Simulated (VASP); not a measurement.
# Ge5S (P4/mmm) in VASP: a series of runs

Runs on Ge5S. Level: PBE. Tasks: single point, relaxation of cell and atoms.

Everything below comes from runs of VASP 6.6.1. Logs are shortened: lines on timing, memory, paths and dates and some standing lists are left out, and cuts for length are marked.

## Step 1: The cell of the first run

Symmetry: P4/mmm, No. 123, tetragonal system. The conventional cell has a = 7.887 Å, b = 7.887 Å, c = 2.546 Å, α = 90.00°, β = 90.00°, γ = 90.00°. Ge (site symmetry m2m) has 4 Ge at 2.55 to 2.64 Å within 3.4 Å. Ge (site symmetry 4/mmm) has 6 Ge at 2.55 to 2.64 Å within 3.4 Å. S (site symmetry 4/mmm) has 2 S at 2.55 Å within 3.4 Å.

The cell was generated, and may not be a known phase.

## Step 2: Single point, PBE

INCAR reads:

```
PREC = Accurate
ENCUT = 520
EDIFF = 1E-7
ISMEAR = 0
SIGMA = 0.1
LREAL = False
LASPH = True
NELM = 60
ALGO = Normal
ISIF = 2
LWAVE = False
LCHARG = False
GGA = PE
NBANDS = 47
```

KPOINTS reads:

```
regular mesh
0
Gamma
  2 2 8
```

POSCAR reads:

```
Ge5S
1.0
    7.8865168163      0.0000000000      0.0000000000
    0.0000000000      7.8865168163      0.0000000000
    0.0000000000      0.0000000000      2.5455252236
Ge S
5 1
Direct
    0.8345865211      0.5000000000      0.0000000000
    0.1654134789      0.5000000000      0.0000000000
    0.5000000000      0.8345865211      0.0000000000
    0.5000000000      0.1654134789      0.0000000000
    0.5000000000      0.5000000000      0.0000000000
    0.0000000000      0.0000000000      0.5000000000
```

Potentials or basis: VASP PAW PBE potentials, release 64 (Ge_d, S).

Run with:

```sh
$ cat potpaw_PBE.64/Ge_d/POTCAR potpaw_PBE.64/S/POTCAR > POTCAR
$ mpirun -np 1 vasp_std > vasp.out
```

OUTCAR:

```text
PREC = Accurate
   ENCUT = 520
   EDIFF = 1E-7
   ISMEAR = 0
   LREAL = False
   LASPH = True
   NELM = 60
   ISIF = 2
   GGA = PE

 ion  position               nearest neighbor table
   1  0.835  0.500  0.000-   2 2.61   5 2.64
   2  0.165  0.500  0.000-   1 2.61   5 2.64
   3  0.500  0.835  0.000-   4 2.61   5 2.64
   4  0.500  0.165  0.000-   3 2.61   5 2.64
   5  0.500  0.500  0.000-   1 2.64   2 2.64   3 2.64   4 2.64
   6  0.000  0.000  0.500-

  LATTYP: Found a simple tetragonal cell.
 ALAT       =     7.8865168163
 C/A-ratio  =     0.3227692634

  Lattice vectors:

 A1 = (   7.8865168163,   0.0000000000,   0.0000000000)
 A2 = (   0.0000000000,   7.8865168163,   0.0000000000)
 A3 = (   0.0000000000,   0.0000000000,   2.5455252236)

Analysis of symmetry for initial positions (statically):
=====================================================================
 Subroutine PRICEL returns:
 Original cell was already a primitive cell.

 Routine SETGRP: Setting up the symmetry group for a
 simple tetragonal supercell.

 Subroutine GETGRP returns: Found 16 space group operations
 (whereof 16 operations were pure point group operations)
 out of a pool of 16 trial point group operations.

The static configuration has the point symmetry D_4h.

Analysis of symmetry for dynamics (positions and initial velocities):
=====================================================================
 Subroutine PRICEL returns:
 Original cell was already a primitive cell.

 Routine SETGRP: Setting up the symmetry group for a
 simple tetragonal supercell.

 Subroutine GETGRP returns: Found 16 space group operations
 (whereof 16 operations were pure point group operations)
 out of a pool of 16 trial point group operations.

The dynamic configuration has the point symmetry D_4h.

 Subroutine INISYM returns: Found 16 space group operations
 (whereof 16 operations are pure point group operations),
 and found     1 'primitive' translations

----------------------------------------------------------------------------------------

                                     Primitive cell

  volume of cell :     158.3244

  direct lattice vectors                    reciprocal lattice vectors
     7.886516816  0.000000000  0.000000000     0.126798690  0.000000000  0.000000000
     0.000000000  7.886516816  0.000000000     0.000000000  0.126798690  0.000000000
     0.000000000  0.000000000  2.545525224     0.000000000  0.000000000  0.392846235

  length of vectors
     7.886516816  7.886516816  2.545525224     0.126798690  0.126798690  0.392846235

  position of ions in fractional coordinates (direct lattice)
     0.834586521  0.500000000  0.000000000
     0.165413479  0.500000000  0.000000000
     0.500000000  0.834586521  0.000000000
     0.500000000  0.165413479  0.000000000
     0.500000000  0.500000000  0.000000000
     0.000000000  0.000000000  0.500000000

  ion indices of the primitive-cell ions
   primitive index   ion index
                 1           1
                 2           2
                 3           3
                 4           4
                 5           5
                 6           6

----------------------------------------------------------------------------------------

 KPOINTS: regular mesh

Automatic generation of k-mesh.
 Grid dimensions read from file:
 generate k-points for:    2    2    8

 Generating k-lattice:

  Cartesian coordinates                     Fractional coordinates (reciprocal lattice)
     0.063399345  0.000000000  0.000000000     0.500000000  0.000000000  0.000000000
     0.000000000  0.063399345  0.000000000     0.000000000  0.500000000  0.000000000
     0.000000000  0.000000000  0.049105779     0.000000000  0.000000000  0.125000000

  Length of vectors
     0.063399345  0.063399345  0.049105779

  Shift w.r.t. Gamma in fractional coordinates (k-lattice)
     0.000000000  0.000000000  0.000000000

 Subroutine IBZKPT returns following result:
 ===========================================

 Found     15 irreducible k-points:

 Following reciprocal coordinates:
            Coordinates               Weight
  0.000000  0.000000  0.000000      1.000000
  0.500000  0.000000  0.000000      2.000000
  0.500000  0.500000  0.000000      1.000000
  0.000000  0.000000  0.125000      2.000000
  0.500000  0.000000  0.125000      4.000000
  0.500000  0.500000  0.125000      2.000000
  0.000000  0.000000  0.250000      2.000000
  0.500000  0.000000  0.250000      4.000000
  0.500000  0.500000  0.250000      2.000000
  0.000000  0.000000  0.375000      2.000000
  0.500000  0.000000  0.375000      4.000000
  0.500000  0.500000  0.375000      2.000000
  0.000000  0.000000  0.500000      1.000000
  0.500000  0.000000  0.500000      2.000000
  0.500000  0.500000  0.500000      1.000000
   k-points           NKPTS =     15   k-points in BZ     NKDIM =     15   number of bands    NBANDS=     47
   number of dos      NEDOS =    301   number of ions     NIONS =      6
   total plane-waves  NPLWV =  72000
   dimension x,y,z NGX =    60 NGY =   60 NGZ =   20
   dimension x,y,z NGXF=   120 NGYF=  120 NGZF=   40
   ions per type =               5   1
   NGX,Y,Z   is equivalent  to a cutoff of  12.65, 12.65, 13.06 a.u.
   NGXF,Y,Z  is equivalent  to a cutoff of  25.30, 25.30, 26.12 a.u.
 SYSTEM =  unknown system
   PREC   = accura    normal or accurate (medium, high low for compatibility)
   ISTART =      0    job   : 0-new  1-cont  2-samecut
   ICHARG =      2    charge: 1-file 2-atom 10-const
   ISPIN  =      1    spin polarized calculation?
   LNONCOLLINEAR =      F non collinear calculations
   LSORBIT =      F    spin-orbit coupling
   LASPH  =      T    aspherical Exc in radial PAW
   ENCUT  =  520.0 eV  38.22 Ry    6.18 a.u.  14.66 14.66  4.73*2*pi/ulx,y,z
   NELM   =     60;   NELMIN=  2; NELMDL= -5     # of ELM steps
   EDIFF  = 0.1E-06   stopping-criterion for ELM
   LREAL  =      F    real-space projection
   EDIFFG = 0.1E-05   stopping-criterion for IOM
   NSW    =      0    number of steps for IOM
   IBRION =     -1    ionic relax: 0-MD 1-quasi-New 2-CG
   NFREE  =      0    steps in history (QN), initial steepest desc. (CG)
   ISIF   =      2    stress and relaxation
   ISYM   =      2    0-nonsym 1-usesym 2-fastsym
   POTIM  = 0.5000    time-step for ionic-motion
   TEBEG  =    0.0;   TEEND  =   0.0 temperature during run
   PSTRESS=    0.0 pullay stress
   NELECT =      76.0000    total number of electrons
   NUPDOWN=      -1.0000    fix difference up-down
   EMIN   =  10.00;   EMAX   =-10.00  energy-range for DOS
   EFERMI =   0.00;   METHOD = LEGACY
   ISMEAR =     0;   SIGMA  =   0.10  broadening in eV -4-tet -1-fermi 0-gaus
   EFERMI_NEDOS =   21; number of points for ismear=-14 and -15
   IALGO  =     38    algorithm
   IMIX   =      4    mixing-type and parameters
     AMIX     =   0.40;   BMIX     =  1.00
     AMIX_MAG =   1.60;   BMIX_MAG =  1.00
  volume/ion in A,a.u.               =      26.39       178.07
  Fermi-wavevector in a.u.,A,eV,Ry     =   1.281829  2.422305 22.355534  1.643085
  Thomas-Fermi vector in A             =   2.414176
   LORBIT       =      0    0 simple, 1 ext, 2 COOP (PROOUT), +10 PAW based schemes
   GGA     = PE    functional components
   LHFCALC =     F    Hartree Fock is set to
   AEXX    =    0.0000 exact exchange contribution
   IVDW    =     0    specifies the selected vdW correction
   LEPSILON=     F    determine dielectric tensor
   LRPA    =     F    only Hartree local field effects (RPA)
 non-spin polarized calculation
 Gauss-broadening in eV      SIGMA  =   0.10
  energy-cutoff  :      520.00
  volume of cell :      158.32
 maximum number of plane-waves:      4296
 NGX is ok and might be reduce to    60

 number of electron      76.0000013 magnetization

 Free energy of the ion-electron system (eV)
  ---------------------------------------------------
  ext. energy  EPLUGINS =         0.00000000
  ---------------------------------------------------
  free energy    TOTEN  =       -22.62044288 eV

  energy without entropy =      -22.57440609  energy(sigma->0) =      -22.59742449

 E-fermi :   2.7794     XC(G=0):  -9.1090

 val. band max:        2.7639593295   @ k =   0.5000   0.0000   0.2500
 cond. band min:       2.7906007748   @ k =   0.5000   0.0000   0.2500
 fundamental gap:      0.0266414453
 Fermi energy:         2.7793829058

 k-point     1 :       0.0000    0.0000    0.0000
  band No.  band energies     occupation
      1     -21.7441      2.00000
      2     -21.7417      2.00000
      3     -21.7270      2.00000
      4     -21.7270      2.00000
      5     -21.6880      2.00000
      6     -21.6800      2.00000
[... 39 lines left out ...]
     46       9.9546      0.00000
     47      10.5080      0.00000

 k-point     2 :       0.5000    0.0000    0.0000
  band No.  band energies     occupation
      1     -21.7430      2.00000
      2     -21.7398      2.00000
      3     -21.7276      2.00000
      4     -21.7270      2.00000
      5     -21.6840      2.00000
      6     -21.6573      2.00000
[... 39 lines left out ...]
     46       9.5545      0.00000
     47      10.4235      0.00000

 k-point     3 :       0.5000    0.5000    0.0000
  band No.  band energies     occupation
      1     -21.7397      2.00000
      2     -21.7397      2.00000
      3     -21.7291      2.00000
      4     -21.7263      2.00000
      5     -21.6572      2.00000
      6     -21.6572      2.00000
[... 39 lines left out ...]
     46       8.8066      0.00000
     47      10.3086      0.00000

 k-point     4 :       0.0000    0.0000    0.1250
  band No.  band energies     occupation
      1     -21.6957      2.00000
      2     -21.6940      2.00000
      3     -21.6846      2.00000
      4     -21.6840      2.00000
      5     -21.6840      2.00000
      6     -21.6735      2.00000
[... 489 lines left out ...]
     46       6.5828      0.00000
     47       8.3750      0.00000

 k-point    14 :       0.5000    0.0000    0.5000
  band No.  band energies     occupation
      1     -21.6602      2.00000
      2     -21.6448      2.00000
      3     -21.6447      2.00000
      4     -21.6409      2.00000
      5     -21.6369      2.00000
      6     -21.6365      2.00000
[... 39 lines left out ...]
     46       7.4347      0.00000
     47       7.5208      0.00000

 k-point    15 :       0.5000    0.5000    0.5000
  band No.  band energies     occupation
      1     -21.6457      2.00000
      2     -21.6434      2.00000
      3     -21.6409      2.00000
      4     -21.6409      2.00000
      5     -21.6370      2.00000
      6     -21.6370      2.00000
[... 39 lines left out ...]
     46       7.6147      0.00000
     47       7.6147      0.00000

------------------------ aborting loop because EDIFF is reached ----------------------------------------

  FORCE on cell =-STRESS in cart. coord.  units (eV):
  Direction    XX          YY          ZZ          XY          YZ          ZX
  --------------------------------------------------------------------------------------
  -------------------------------------------------------------------------------------
  Total       -0.0861924     -0.0861924     -0.0001001      0.0000000      0.0000000      0.0000000
  in kB       -0.8722311     -0.8722311     -0.0010134      0.0000000      0.0000000      0.0000000
  external PRESSURE =      -0.5818252 kB  Pullay stress =       0.0000000 kB

 VOLUME and BASIS-vectors are now :
 -----------------------------------------------------------------------------
  energy-cutoff  :      520.00
  volume of cell :      158.32
      direct lattice vectors                 reciprocal lattice vectors
     7.886516816  0.000000000  0.000000000     0.126798690  0.000000000  0.000000000
     0.000000000  7.886516816  0.000000000     0.000000000  0.126798690  0.000000000
     0.000000000  0.000000000  2.545525224     0.000000000  0.000000000  0.392846235

 POSITION                                       TOTAL-FORCE (eV/Angst)
 -----------------------------------------------------------------------------------
      6.58198      3.94326      0.00000        -0.005314      0.000000     -0.000000
      1.30454      3.94326      0.00000         0.005314      0.000000      0.000000
      3.94326      6.58198      0.00000         0.000000     -0.005314     -0.000000
      3.94326      1.30454      0.00000         0.000000      0.005314     -0.000000
      3.94326      3.94326      0.00000         0.000000      0.000000      0.000000
      0.00000      0.00000      1.27276         0.000000      0.000000      0.000000
 -----------------------------------------------------------------------------------
    total drift:                                0.000000      0.000000      0.000000

  FREE ENERGIE OF THE ION-ELECTRON SYSTEM (eV)
  ---------------------------------------------------
  free  energy   TOTEN  =       -22.6204428811 eV

  energy  without entropy=      -22.5744060909  energy(sigma->0) =      -22.59742449
```

Run time: 92 s. Hardware: 1 thread of Intel Xeon 6975P-C (Granite Rapids), shared host; peak memory 0.28 GiB.

Results:

```
Free energy            : -22.6204 eV
Pressure               : -0.1 GPa
Largest force          : 0.005 eV/Å
Band gap on the k mesh : zero (bands 38 and 39 overlap by 1.64 eV)
```

Forces on the atoms (eV/Å):
```
Ge  -0.005  0.000  0.000
Ge   0.005  0.000  0.000
Ge   0.000 -0.005  0.000
Ge   0.000  0.005  0.000
Ge   0.000  0.000  0.000
S    0.000  0.000  0.000
```

Caveat: the k points lie up to 0.40 Å⁻¹ apart, too coarse for converged energies and pressures of a metal.

## Step 3: Single point, PBE

This run uses another cell than the first one, of 27.05 Å³/atom.

INCAR reads:

```
SYSTEM = Ge5S
ALGO = Normal ; EDIFF = 1E-6
ENCUT = 520 ; GGA = PE
ISIF = 2 ; ISMEAR = 0
LASPH = .True. ; LCHARG = .True.
LELF = .True. ; LREAL = .False.
LVHAR = .True. ; LWAVE = .False.
NBANDS = 47 ; NELM = 80
PREC = Accurate ; SIGMA = 0.1
```

KPOINTS reads:

```
k-points
0
Gamma
  4 4 4
  0 0 0
```

POSCAR reads:

```
Ge5S
1.0
    8.1573105510      0.0000000000      0.0000000000
    0.0000000000      8.1573105510      0.0000000000
    0.0000000000      0.0000000000      2.4390976240
Ge S
5 1
Direct
    0.8349570394      0.5000000000      0.0000000000
    0.1650429606      0.5000000000      0.0000000000
    0.5000000000      0.8349570394      0.0000000000
    0.5000000000      0.1650429606      0.0000000000
    0.5000000000      0.5000000000      0.0000000000
    0.0000000000      0.0000000000      0.5000000000
```

Potentials or basis: VASP PAW PBE potentials, release 64 (Ge_d, S).

Run with:

```sh
$ cat potpaw_PBE.64/Ge_d/POTCAR potpaw_PBE.64/S/POTCAR > POTCAR
$ mpirun -np 1 vasp_std > vasp.out
```

It took 1.7 min on 1 thread of Intel Xeon 6975P-C (Granite Rapids), shared host; peak memory 0.31 GiB.

Results (log left out):

```yaml
Free_energy: -22.9914 eV
Pressure: 0.3 GPa
Band_gap_on_the_k_mesh: zero (bands 38 and 39 overlap by 1.43 eV)
```

Levels at points of the mesh, in eV from the Fermi level:
```
           k point  band 36  band 37  band 38  band 39  band 40  band 41  band 42  band 43
(0.00, 0.00, 0.00)    -2.43    -1.86    -1.84    -1.03    -1.03     0.88     3.97     6.02
(0.50, 0.00, 0.00)    -2.18    -1.93    -1.72    -0.09    -0.08     2.49     2.70     4.90
(0.50, 0.50, 0.00)    -2.56    -1.34    -0.21    -0.21     2.40     2.59     2.59     2.98
(0.00, 0.00, 0.50)    -2.99    -2.99     0.40     0.40     1.98     2.26     2.26     3.03
(0.50, 0.00, 0.50)    -2.14    -2.07    -0.60     0.39     0.44     2.21     2.56     2.70
(0.50, 0.50, 0.50)    -1.88    -1.38    -0.58    -0.58     0.43     0.43     1.95     3.42
```

Caveat: the k points lie up to 0.64 Å⁻¹ apart, too coarse for converged energies and pressures of a metal.

## Step 4: Relaxation of cell and atoms, PBE

This run uses another cell than the first one, of 27.05 Å³/atom.

INCAR reads:

```
SYSTEM = Ge5S
PREC = Accurate
ENCUT = 600
EDIFF = 1E-6
ISMEAR = 0
SIGMA = 0.1
LREAL = .False.
LASPH = .True.
NELM = 60
ALGO = Normal
ISIF = 3
LWAVE = .False.
LCHARG = .False.
GGA = PE
IBRION = 2
NSW = 90
EDIFFG = -0.04
```

KPOINTS reads:

```
Automatic mesh
0
Gamma
  2 2 8
  0 0 0
```

POSCAR is that of step 3.

Run with:

```sh
$ cat potpaw_PBE.64/Ge_d/POTCAR potpaw_PBE.64/S/POTCAR > POTCAR
$ mpirun -np 1 vasp_std > vasp.out
```

Run time: 14 min. Hardware: 1 thread of Intel Xeon 6975P-C (Granite Rapids), shared host; peak memory 0.36 GiB.

It converged, with:

```yaml
Free_energy: -22.6211 eV
Relaxed_volume: 26.32 Å³/atom
Relaxed_cell: a = 7.872 Å, b = 7.872 Å, c = 2.549 Å, α = 90.00°, β = 90.00°, γ = 90.00°
Space_group_after_relaxing_to_0.1_Å: P4/mmm (No. 123)
Energy_gained_by_relaxing: 45.0 meV/atom
Ionic_steps: 15
Pressure_after_relaxing: 0.0 GPa
Band_gap_on_the_k_mesh: zero (bands 38 and 39 overlap by 1.63 eV)
```

Forces on the atoms (eV/Å):
```
Ge  -0.003  0.000  0.000
Ge   0.003  0.000  0.000
Ge   0.000 -0.003  0.000
Ge   0.000  0.003  0.000
Ge   0.000  0.000  0.000
S    0.000  0.000  0.000
```

Stress tensor (GPa, compression positive):
```
 0.13  0.00  0.00
 0.00  0.13  0.00
 0.00  0.00 -0.19
```

The path:
```tsv
step	energy change (eV)	largest force (eV/Å)	pressure (GPa)	volume (Å³)
1	0.0000	0.3334	1.05	162.30
2	-0.1928	0.0847	-2.08	166.04
3	-0.2410	0.0181	-1.20	164.89
4	-0.2646	0.0369	-0.43	160.56
5	-0.2659	0.0879	0.34	157.39
6	-0.2671	0.0661	0.07	158.63
7	-0.2671	0.0641	0.05	158.77
8	-0.2671	0.0622	0.01	158.90
9	-0.2681	0.0627	-0.09	158.82
10	-0.2687	0.0484	-0.18	158.65
11	-0.2688	0.0542	-0.15	158.69
12	-0.2693	0.0428	-0.12	158.50
13	-0.2699	0.0029	-0.07	157.93
14	-0.2699	0.0042	0.18	157.85
15	-0.2699	0.0026	0.02	157.92
```

Final structure:
```
Ge S
1.0
     7.87158    0.00000    0.00000
     0.00000    7.87158    0.00000
     0.00000    0.00000    2.54863
Ge S
5 1
Direct
  0.83448 0.50000 0.00000
  0.16552 0.50000 0.00000
  0.50000 0.83448 0.00000
  0.50000 0.16552 0.00000
  0.50000 0.50000 0.00000
  0.00000 0.00000 0.50000
```

Levels at points of the mesh, in eV from the Fermi level:
| k point | band 36 | band 37 | band 38 | band 39 | band 40 | band 41 |
| --- | --- | --- | --- | --- | --- | --- |
| (0.00, 0.00, 0.00) | -1.59 | -1.50 | -0.78 | -0.23 | -0.23 | 1.77 |
| (0.50, 0.00, 0.00) | -1.47 | -1.27 | -1.12 | 0.61 | 0.61 | 3.92 |
| (0.50, 0.50, 0.00) | -2.07 | -0.82 | 0.50 | 0.50 | 3.67 | 4.03 |
| (0.00, 0.00, 0.50) | -2.30 | -2.11 | 0.44 | 0.44 | 2.03 | 2.18 |
| (0.50, 0.00, 0.50) | -1.96 | -1.13 | -0.86 | 0.43 | 0.52 | 1.82 |
| (0.50, 0.50, 0.50) | -1.11 | -0.84 | -0.84 | -0.78 | 0.49 | 0.49 |

Caveat: the k points lie up to 0.40 Å⁻¹ apart in the final cell, too coarse for converged energies and pressures of a metal.

## Step 5: Summary

```tsv
task	cell	k mesh	cutoff (eV)	gap on the mesh (eV)	pressure (GPa)
single point	a = 7.887, b = 7.887, c = 2.546 Å, 6 atoms, atomic positions A	2 × 2 × 8	520	none	-0.1
single point	a = 8.157, b = 8.157, c = 2.439 Å, 6 atoms, atomic positions B	4 × 4 × 4	520	none	0.3
relaxation of cell and atoms	relaxed from a = 8.157, b = 8.157, c = 2.439 Å, 6 atoms, atomic positions B	2 × 2 × 8	600	none	0.0
```

Alike in all rows: level PBE; potentials or basis VASP PAW PBE potentials, release 64 (Ge_d, S); no spin polarisation; smearing gaussian 0.1 eV.

Caveats: all runs use coarse meshes.

Absolute energies hang on the potentials; compare differences alone.

The gap in the log of VASP goes by the Fermi energy; the results here count the filled bands.